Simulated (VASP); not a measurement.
**BP: single point with PBEsol**

Crystal: BP.

```xyz
2
Lattice="0.0000 2.0114 2.2600 2.2600 0.0000 2.2600 2.2600 2.0114 0.0000" Properties=species:S:1:pos:R:3 pbc="T T T"
B     0.0000    0.0000    0.0000
P     3.3900    3.0171    3.3900
```

This cell differs from its parent crystal: engineering shear strain xz +0.0000, normal strain along z -0.1100.

```json
{"Program": "VASP 6.6.1", "Task": "single point", "Functional": "PBEsol", "Potentials or basis": "VASP PAW PBE potentials, release 64 (B, P)", "Cutoff": "500 eV", "k mesh": "10 × 10 × 10", "Occupations": "gaussian, width 0.05 eV", "Spin": "no spin polarisation", "Dipole correction": "no", "Further INCAR settings": "ALGO = Normal; EDIFF = 1e-06; NBANDS = 11"}
```

```yaml
Pressure: 23.9 GPa
Band_gap_on_the_k_mesh: zero (bands 4 and 5 overlap by 0.82 eV)
```

Stress tensor (GPa, compression positive):
```
15.12  0.00  0.00
 0.00 41.60  0.00
 0.00  0.00 15.12
```

Levels at points of the mesh, in eV from the Fermi level:
```
           k point  band 2  band 3  band 4  band 5  band 6  band 7
(0.00, 0.00, 0.00)   -0.54   -0.54    0.51    3.04    3.69    3.69
(0.50, 0.00, 0.00)  -10.24   -2.87   -1.38    3.26    3.84    6.38
(0.50, 0.50, 0.00)   -9.87   -4.40   -4.16    1.32    1.88   11.41
(0.50, 0.00, 0.50)   -8.62   -5.67   -5.67   -0.12    0.04   12.93
```

It took 22 s on 1 thread of Intel Xeon 8259CL (shared host), peak memory 0.14 GiB.

Caveat: the cell differs from its parent crystal (engineering shear strain xz +0.0000, normal strain along z -0.1100); the stress differs along the axes, from 15 to 42 GPa; the PAW data sets were made with another functional, which shifts forces and pressure a little.
